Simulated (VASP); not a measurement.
# In15P16 (a cell with a defect) in VASP: single point with PBE

Aim: the single point of In15P16 (a cell with a defect) with PBE.

Everything below comes from runs of VASP 6.6.1. Logs are shortened: lines on timing, memory, paths and dates and some standing lists are left out, and cuts for length are marked.

**1. The cell of the first run**

The cell holds a defect, 31 atoms: a = 10.233 Å, b = 10.233 Å, c = 10.233 Å, α = 109.47°, β = 109.47°, γ = 109.47°.

**2. Single point, PBE**

INCAR

```
SYSTEM = In15P16
ALGO = Normal
EDIFF = 1E-6
ENCUT = 400
GGA = PE
GGA_COMPAT = .False.
ISIF = 2
ISMEAR = -1
LASPH = .True.
LCHARG = .False.
LREAL = Auto
LWAVE = .False.
NBANDS = 158
NELECT = 278.0
NELM = 120
PREC = Accurate
SIGMA = 0.01
```

KPOINTS

```
k-points
0
Gamma
  1 1 1
  0 0 0
```

POSCAR

```
In15P16
1.0
   -5.9082634700      5.9082634700     -5.9082634700
    5.9082634700      5.9082634700      5.9082634700
    5.9082634700     -5.9082634700     -5.9082634700
In P
15 16
Direct
    0.0121670268      0.0130881943      0.0104639037
   -0.0033969372      0.2501217164      0.7372885488
   -0.0036157832      0.4870849979      0.5002404708
    0.0122937984      0.7604621938      0.2633286427
    0.2491965715     -0.0029122770      0.7374766752
    0.2490876562      0.4869540796      0.2474122062
    0.2491920862      0.7499076543      0.0002790160
    0.4863547495     -0.0027498774      0.5003876376
    0.4863159902      0.2501564982      0.2474749996
    0.5021323973      0.5029017435     -0.0098732056
    0.5021438220      0.7399924736      0.7530518100
    0.7592144499      0.0130267549      0.2632527320
    0.7493459834      0.2501748623      0.0003062660
    0.7391404466      0.5028762707      0.7531769737
    0.7492907218      0.7500520284      0.5002820228
    0.0003205680      0.0011918053      0.7496064660
    0.0238281520      0.2500238873      0.5001479733
    0.0003174368      0.4995053987      0.2513694603
   -0.0000068548      0.7519535177      0.0021031560
    0.2494151636      0.0247035361      0.5006326334
    0.2492324534      0.2500043384      0.2749294286
    0.2493216505      0.4989188473     -0.0014855465
    0.2492694355      0.7481599327      0.7492764198
    0.4984031289      0.0011428908      0.2513500807
    0.4982351439      0.2500706015     -0.0015540099
    0.4747323836      0.4755752709      0.7256868320
    0.4981544941      0.7481619637      0.5001230929
    0.7510465677      0.0009050883      0.0021514782
    0.7476350746      0.2501206162      0.7492170115
    0.7475208278      0.4990692299      0.5003955079
    0.7510963285      0.7519293990      0.2510158878
```

Potentials or basis: VASP PAW PBE potentials, release 64 (In_d, P).

The run is started by

```
$ cat potpaw_PBE.64/In_d/POTCAR potpaw_PBE.64/P/POTCAR > POTCAR
$ mpirun -np 1 vasp_gam > vasp.out
```

OUTCAR:

```text
SYSTEM = In15P16
   EDIFF = 1E-6
   ENCUT = 400
   GGA = PE
   ISIF = 2
   ISMEAR = -1
   LASPH = .True.
   LREAL = Auto
   NELECT = 278.0
   NELM = 120
   PREC = Accurate

 ion  position               nearest neighbor table
   1  0.012  0.013  0.010-  21 2.53  16 2.59  28 2.60  19 2.60   6 3.96   9 3.96
   2  0.997  0.250  0.737-  17 2.53  29 2.59  22 2.60  16 2.60   3 3.96  12 3.96
   3  0.996  0.487  0.500-  17 2.53  30 2.59  23 2.60  18 2.60   2 3.96  12 3.96
   4  0.012  0.760  0.263-  20 2.53  18 2.59  31 2.60  19 2.60   8 3.96   5 3.96
   5  0.249  0.997  0.737-  20 2.53  23 2.59  16 2.60  25 2.60   4 3.96   8 3.96
   6  0.249  0.487  0.247-  21 2.53  22 2.59  18 2.60  27 2.60   1 3.96   9 3.96
   7  0.249  0.750  0.000-  22 2.56  23 2.56  19 2.56  24 2.56
   8  0.486  0.997  0.500-  20 2.53  27 2.59  29 2.60  24 2.60   4 3.96   5 3.96
   9  0.486  0.250  0.247-  21 2.53  25 2.59  24 2.60  30 2.60   6 3.96   1 3.96
  10  0.502  0.503  0.990-  26 2.53  31 2.59  22 2.60  25 2.60  14 3.96  11 3.96
  11  0.502  0.740  0.753-  26 2.53  28 2.59  27 2.60  23 2.60  14 3.96  10 3.96
  12  0.759  0.013  0.263-  17 2.53  24 2.59  31 2.60  28 2.60   2 3.96   3 3.96
  13  0.749  0.250  0.000-  28 2.56  18 2.56  25 2.56  29 2.56
  14  0.739  0.503  0.753-  26 2.53  19 2.59  29 2.60  30 2.60  10 3.96  11 3.96
  15  0.749  0.750  0.500-  30 2.56  27 2.56  31 2.56  16 2.56
  16  0.000  0.001  0.750-  15 2.56   1 2.59   2 2.60   5 2.60
  17  0.024  0.250  0.500-   2 2.53   3 2.53  12 2.53
  18  0.000  0.500  0.251-  13 2.56   4 2.59   6 2.60   3 2.60
  19  1.000  0.752  0.002-   7 2.56  14 2.59   1 2.60   4 2.60
  20  0.249  0.025  0.501-   5 2.53   8 2.53   4 2.53
  21  0.249  0.250  0.275-   1 2.53   6 2.53   9 2.53
  22  0.249  0.499  0.999-   7 2.56   6 2.59   2 2.60  10 2.60
  23  0.249  0.748  0.749-   7 2.56   5 2.59   3 2.60  11 2.60
  24  0.498  0.001  0.251-   7 2.56  12 2.59   9 2.60   8 2.60
  25  0.498  0.250  0.998-  13 2.56   9 2.59  10 2.60   5 2.60
  26  0.475  0.476  0.726-  14 2.53  11 2.53  10 2.53
  27  0.498  0.748  0.500-  15 2.56   8 2.59  11 2.60   6 2.60
  28  0.751  0.001  0.002-  13 2.56  11 2.59   1 2.60  12 2.60
  29  0.748  0.250  0.749-  13 2.56   2 2.59  14 2.60   8 2.60
  30  0.748  0.499  0.500-  15 2.56   3 2.59  14 2.60   9 2.60
  31  0.751  0.752  0.251-  15 2.56  10 2.59   4 2.60  12 2.60

  LATTYP: Found a body centered cubic cell.
 ALAT       =    11.8165269400

  Lattice vectors:

 A1 = (  -5.9082634700,   5.9082634700,  -5.9082634700)
 A2 = (   5.9082634700,   5.9082634700,   5.9082634700)
 A3 = (   5.9082634700,  -5.9082634700,  -5.9082634700)

Analysis of symmetry for initial positions (statically):
=====================================================================
 Subroutine PRICEL returns:
 Original cell was already a primitive cell.

 Routine SETGRP: Setting up the symmetry group for a
 body centered cubic supercell.

 Subroutine GETGRP returns: Found  1 space group operations
 (whereof  1 operations were pure point group operations)
 out of a pool of 48 trial point group operations.

The static configuration has the point symmetry C_1 .

Analysis of symmetry for dynamics (positions and initial velocities):
=====================================================================
 Subroutine PRICEL returns:
 Original cell was already a primitive cell.

 Routine SETGRP: Setting up the symmetry group for a
 body centered cubic supercell.

 Subroutine GETGRP returns: Found  1 space group operations
 (whereof  1 operations were pure point group operations)
 out of a pool of 48 trial point group operations.

The dynamic configuration has the point symmetry C_1 .

 Subroutine INISYM returns: Found  1 space group operations
 (whereof  1 operations are pure point group operations),
 and found     1 'primitive' translations

----------------------------------------------------------------------------------------

                                     Primitive cell

  volume of cell :     824.9727

  direct lattice vectors                    reciprocal lattice vectors
    -5.908263470  5.908263470 -5.908263470     0.000000000  0.084627235 -0.084627235
     5.908263470  5.908263470  5.908263470     0.084627235  0.084627235  0.000000000
     5.908263470 -5.908263470 -5.908263470     0.084627235  0.000000000 -0.084627235

  length of vectors
    10.233412515 10.233412515 10.233412515     0.119680983  0.119680983  0.119680983

  position of ions in fractional coordinates (direct lattice)
     0.012167027  0.013088194  0.010463904
     0.996603063  0.250121716  0.737288549
     0.996384217  0.487084998  0.500240471
     0.012293798  0.760462194  0.263328643
     0.249196572  0.997087723  0.737476675
     0.249087656  0.486954080  0.247412206
[... 23 lines left out ...]
     0.747520828  0.499069230  0.500395508
     0.751096328  0.751929399  0.251015888

  ion indices of the primitive-cell ions
   primitive index   ion index
                 1           1
                 2           2
                 3           3
                 4           4
                 5           5
                 6           6
[... 23 lines left out ...]
                30          30
                31          31

----------------------------------------------------------------------------------------

 KPOINTS: k-points

Automatic generation of k-mesh.
 Grid dimensions read from file:
 generate k-points for:    1    1    1

 Generating k-lattice:

  Cartesian coordinates                     Fractional coordinates (reciprocal lattice)
     0.000000000  0.084627235 -0.084627235     1.000000000  0.000000000  0.000000000
     0.084627235  0.084627235  0.000000000     0.000000000  1.000000000  0.000000000
     0.084627235  0.000000000 -0.084627235     0.000000000  0.000000000  1.000000000

  Length of vectors
     0.119680983  0.119680983  0.119680983

  Shift w.r.t. Gamma in fractional coordinates (k-lattice)
     0.000000000  0.000000000  0.000000000

 Subroutine IBZKPT returns following result:
 ===========================================

 Found      1 irreducible k-points:

 Following reciprocal coordinates:
            Coordinates               Weight
  0.000000  0.000000  0.000000      1.000000
   k-points           NKPTS =      1   k-points in BZ     NKDIM =      1   number of bands    NBANDS=    158
   number of dos      NEDOS =    301   number of ions     NIONS =     31
   total plane-waves  NPLWV = 343000
   dimension x,y,z NGX =    70 NGY =   70 NGZ =   70
   dimension x,y,z NGXF=   140 NGYF=  140 NGZF=  140
   ions per type =              15  16
   NGX,Y,Z   is equivalent  to a cutoff of  11.37, 11.37, 11.37 a.u.
   NGXF,Y,Z  is equivalent  to a cutoff of  22.74, 22.74, 22.74 a.u.
 SYSTEM =  In15P16
   PREC   = accura    normal or accurate (medium, high low for compatibility)
   ISTART =      0    job   : 0-new  1-cont  2-samecut
   ICHARG =      2    charge: 1-file 2-atom 10-const
   ISPIN  =      1    spin polarized calculation?
   LNONCOLLINEAR =      F non collinear calculations
   LSORBIT =      F    spin-orbit coupling
   LASPH  =      T    aspherical Exc in radial PAW
   ENCUT  =  400.0 eV  29.40 Ry    5.42 a.u.  16.69 16.69 16.69*2*pi/ulx,y,z
   NELM   =    120;   NELMIN=  2; NELMDL= -5     # of ELM steps
   EDIFF  = 0.1E-05   stopping-criterion for ELM
   LREAL  =      T    real-space projection
   EDIFFG = 0.1E-04   stopping-criterion for IOM
   NSW    =      0    number of steps for IOM
   IBRION =     -1    ionic relax: 0-MD 1-quasi-New 2-CG
   NFREE  =      0    steps in history (QN), initial steepest desc. (CG)
   ISIF   =      2    stress and relaxation
   ISYM   =      2    0-nonsym 1-usesym 2-fastsym
   POTIM  = 0.5000    time-step for ionic-motion
   TEBEG  =    0.0;   TEEND  =   0.0 temperature during run
   PSTRESS=    0.0 pullay stress
   NELECT =     278.0000    total number of electrons
   NUPDOWN=      -1.0000    fix difference up-down
   EMIN   =  10.00;   EMAX   =-10.00  energy-range for DOS
   EFERMI =   0.00;   METHOD = LEGACY
   ISMEAR =    -1;   SIGMA  =   0.01  broadening in eV -4-tet -1-fermi 0-gaus
   EFERMI_NEDOS =   21; number of points for ismear=-14 and -15
   IALGO  =     38    algorithm
   IMIX   =      4    mixing-type and parameters
     AMIX     =   0.40;   BMIX     =  1.00
     AMIX_MAG =   1.60;   BMIX_MAG =  1.00
  volume/ion in A,a.u.               =      26.61       179.59
  Fermi-wavevector in a.u.,A,eV,Ry     =   1.139226  2.152825 17.658131  1.297836
  Thomas-Fermi vector in A             =   2.275930
   LORBIT       =      0    0 simple, 1 ext, 2 COOP (PROOUT), +10 PAW based schemes
   GGA     = PE    functional components
   LHFCALC =     F    Hartree Fock is set to
   AEXX    =    0.0000 exact exchange contribution
   IVDW    =     0    specifies the selected vdW correction
   LEPSILON=     F    determine dielectric tensor
   LRPA    =     F    only Hartree local field effects (RPA)
 non-spin polarized calculation
  energy-cutoff  :      400.00
  volume of cell :      824.97
 maximum number of plane-waves:      7458
 NGX is ok and might be reduce to    70
   NGX = 33   NGY = 33   NGZ = 33

 number of electron     278.0000016 magnetization

 Free energy of the ion-electron system (eV)
  ---------------------------------------------------
  ext. energy  EPLUGINS =         0.00000000
  ---------------------------------------------------
  free energy    TOTEN  =      -111.26712563 eV

  energy without entropy =     -111.26712563  energy(sigma->0) =     -111.26712563

 E-fermi :   5.1502     XC(G=0):  -9.0931

 val. band max:        4.9011007463   @ k =   0.0000   0.0000   0.0000
 cond. band min:       5.3818537072   @ k =   0.0000   0.0000   0.0000
 fundamental gap:      0.4807529609
 Fermi energy:         5.1501619430

 k-point     1 :       0.0000    0.0000    0.0000
  band No.  band energies     occupation
      1      -9.8129      2.00000
      2      -9.8128      2.00000
      3      -9.8127      2.00000
      4      -9.7811      2.00000
      5      -9.7809      2.00000
      6      -9.7808      2.00000
[... 143 lines left out ...]
    150       7.4615      0.00000
    151       7.4622      0.00000
 [bands above 151 left out]

------------------------ aborting loop because EDIFF is reached ----------------------------------------

  FORCE on cell =-STRESS in cart. coord.  units (eV):
  Direction    XX          YY          ZZ          XY          YZ          ZX
  --------------------------------------------------------------------------------------
  -------------------------------------------------------------------------------------
  Total       31.6784738     31.6968245     31.6983126     -0.0009762      0.0001516      0.0239251
  in kB       61.5226848     61.5583237     61.5612138     -0.0018960      0.0002945      0.0464648
  external PRESSURE =      61.5474074 kB  Pullay stress =       0.0000000 kB

 VOLUME and BASIS-vectors are now :
 -----------------------------------------------------------------------------
  energy-cutoff  :      400.00
  volume of cell :      824.97
      direct lattice vectors                 reciprocal lattice vectors
    -5.908263470  5.908263470 -5.908263470     0.000000000  0.084627235 -0.084627235
     5.908263470  5.908263470  5.908263470     0.084627235  0.084627235  0.000000000
     5.908263470 -5.908263470 -5.908263470     0.084627235  0.000000000 -0.084627235

 POSITION                                       TOTAL-FORCE (eV/Angst)
 -----------------------------------------------------------------------------------
      0.06727      0.08739     -0.05638         0.000089      0.008812     -0.000532
     -0.05431      3.00988     -8.76650        -0.001861      0.000935      0.010137
     -0.05352      5.80917     -5.96463        -0.003182     -0.007736     -0.004146
      5.97619      3.00983      2.86456         0.000406      0.003161     -0.010967
      8.77594      3.00617      0.06153        -0.007825      0.004683      0.000827
      2.86715      2.88695     -0.05640        -0.007458      0.000113     -0.002413
[... 23 lines left out ...]
      1.48855      4.40871     -4.42439        -0.006097      0.005129     -0.001100
      1.48799      7.39720     -1.47815        -0.000204     -0.009217      0.003668
 -----------------------------------------------------------------------------------
    total drift:                               -0.000657     -0.001503      0.000735

  FREE ENERGIE OF THE ION-ELECTRON SYSTEM (eV)
  ---------------------------------------------------
  free  energy   TOTEN  =      -111.2671256265 eV

  energy  without entropy=     -111.2671256265  energy(sigma->0) =     -111.26712563
```

It took 5.1 min on 1 thread of Intel Xeon 8481C, shared host; peak memory 0.65 GiB.

Results:

* Free energy: -111.2671 eV
* Largest force: 0.011 eV/Å

Forces in eV/Å, atoms in the order of the input:
```
In   0.000  0.009 -0.001
In  -0.002  0.001  0.010
In  -0.003 -0.008 -0.004
In   0.000  0.003 -0.011
In  -0.008  0.005  0.001
In  -0.007  0.000 -0.002
In   0.004  0.002  0.001
In   0.000 -0.008  0.001
In   0.001 -0.002  0.008
In  -0.003  0.010  0.002
In   0.000  0.000 -0.009
In   0.008  0.005 -0.003
In  -0.001  0.000  0.001
In   0.009  0.000  0.001
In   0.001  0.002  0.001
P    0.000 -0.009 -0.002
P   -0.001 -0.001  0.002
P    0.002  0.002  0.005
P   -0.009 -0.003  0.000
P   -0.002  0.001  0.003
P    0.000  0.003  0.000
P    0.009 -0.003 -0.002
P    0.005  0.001  0.002
P   -0.006  0.000 -0.001
P    0.005 -0.005 -0.008
P    0.000 -0.003 -0.001
P    0.005  0.006  0.002
P   -0.004 -0.004  0.007
P   -0.001 -0.001 -0.007
P   -0.006  0.005 -0.001
P    0.000 -0.009  0.004
```

Caveat: the k points lie up to 0.75 Å⁻¹ apart; the cell carries a net charge on a neutralising background, which shifts energy and pressure; the cell is charged against a uniform background, so pressure and absolute levels hang on convention; spin-orbit coupling is left out, which moves the levels of the heavy elements.
